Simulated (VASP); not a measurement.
Input of a VASP 6.6.1 run:

File INCAR:

```
SYSTEM = Hf16HN16
  ALGO = Normal
  EDIFF = 1E-6
  ENCUT = 520
  GGA = PE
  ISIF = 2
  ISMEAR = 1
  LASPH = .True.
  LCHARG = .True.
  LELF = .True.
  LREAL = Auto
  LVHAR = .True.
  LWAVE = .False.
  NBANDS = 142
  NELM = 100
  PREC = Accurate
  SIGMA = 0.1
```

KPOINTS

```
k-points
0
Gamma
  2 2 2
  0 0 0
```

File POSCAR:

```
Hf16HN16
1.0
   -4.5478633500      4.5478633500      4.5478633500
    4.5478633500     -4.5478633500      4.5478633500
    4.5478633500      4.5478633500     -4.5478633500
Hf N H
16 16 1
Direct
    0.0026486974      0.0021866161      0.0013372341
   -0.0028235807      0.2492097129      0.7458242386
    0.0001057173      0.5025229632      0.5027542510
   -0.0020932292      0.7471473446      0.2500729118
    0.2497374451     -0.0033708522      0.7459523166
    0.2498468317      0.2494456918      0.4971549752
    0.2510179108      0.4979904640      0.2497294627
    0.2508896544      0.7467734693     -0.0030635622
    0.5038800768     -0.0005363054      0.5023596535
    0.4985013933      0.2496155857      0.2498398208
    0.5030265021      0.5029475514     -0.0005253918
    0.5008691768      0.7534424433      0.7526667015
    0.7473346430     -0.0028959722      0.2502197347
    0.7474266915      0.2494597046     -0.0033874695
    0.7539312892      0.5001000977      0.7524348892
    0.7538643389      0.7537834107      0.5000637091
    0.0037721512      0.0030711057      0.4992116089
   -0.0194904185      0.2498664183      0.2495311939
    0.0035412537      0.4994075084      0.0026816069
    0.0009071848      0.7533263904      0.7531729487
    0.2504795408     -0.0201299793      0.2495610363
    0.2506237892      0.2498836309     -0.0203447229
    0.2505837164      0.4967823042      0.7460884740
    0.2504467926      0.7463051414      0.4964363426
    0.5000757082      0.0030071276      0.0025991355
    0.4975559756      0.2499498092      0.7461520812
    0.5205592410      0.5198785687      0.5197005425
    0.4972637904      0.7462623036      0.2495203799
    0.7540061840      0.0002089366      0.7532131877
    0.7469950389      0.2499646815      0.4964715218
    0.7469812387      0.4967886604      0.2494887572
    0.7540249170      0.7533225357      0.0000158428
    0.2505624338      0.2498954089      0.2496241968
```

Potentials or basis: VASP PAW PBE potentials, release 64 (Hf_pv, N, H).

Launch:

```sh
$ cat potpaw_PBE.64/Hf_pv/POTCAR potpaw_PBE.64/N/POTCAR potpaw_PBE.64/H/POTCAR > POTCAR
$ mpirun -np 1 vasp_std > vasp.out
```

What does it give for the band gap on the k mesh?

Zero (an odd number of electrons rules out a gap without spin polarisation).

What does it give for the largest force?

0.022 eV/Å.

Estimate the pressure.

0.4 GPa.

Forces on the atoms (eV/Å):
```
Hf  -0.002  0.001  0.003
Hf   0.001  0.012  0.007
Hf  -0.014  0.006  0.003
Hf   0.000  0.009  0.016
Hf   0.014  0.012  0.000
Hf   0.005 -0.004  0.003
Hf   0.004 -0.001 -0.006
Hf   0.012 -0.003  0.010
Hf  -0.001 -0.017 -0.002
Hf  -0.002 -0.003 -0.004
Hf  -0.003 -0.002 -0.018
Hf  -0.017 -0.004 -0.003
Hf   0.005 -0.003  0.018
Hf   0.000  0.013 -0.006
Hf  -0.005 -0.021  0.006
Hf  -0.003  0.010 -0.018
N   -0.003 -0.004 -0.004
N    0.006 -0.003 -0.004
N   -0.002 -0.004 -0.004
N   -0.004  0.000  0.001
N   -0.002  0.004 -0.008
N   -0.002 -0.006  0.005
N    0.002 -0.001  0.001
N    0.001  0.001 -0.003
N   -0.001 -0.002 -0.003
N   -0.001  0.004  0.000
N    0.004  0.004  0.004
N   -0.002  0.003  0.005
N    0.004 -0.004  0.003
N    0.001  0.003 -0.002
N    0.004 -0.002  0.004
N    0.005  0.003 -0.005
H    0.000  0.000  0.000
```

Caveat: the k points lie up to 0.49 Å⁻¹ apart, too coarse for converged energies and pressures of a metal; spin-orbit coupling is left out, which moves the levels of the heavy elements.

Cost: the PBE single point behind this (33 atoms in its input) needed 17 min on one MPI rank of AMD EPYC 7R13 (Zen 3). The host was shared with other jobs, which can slow a run.
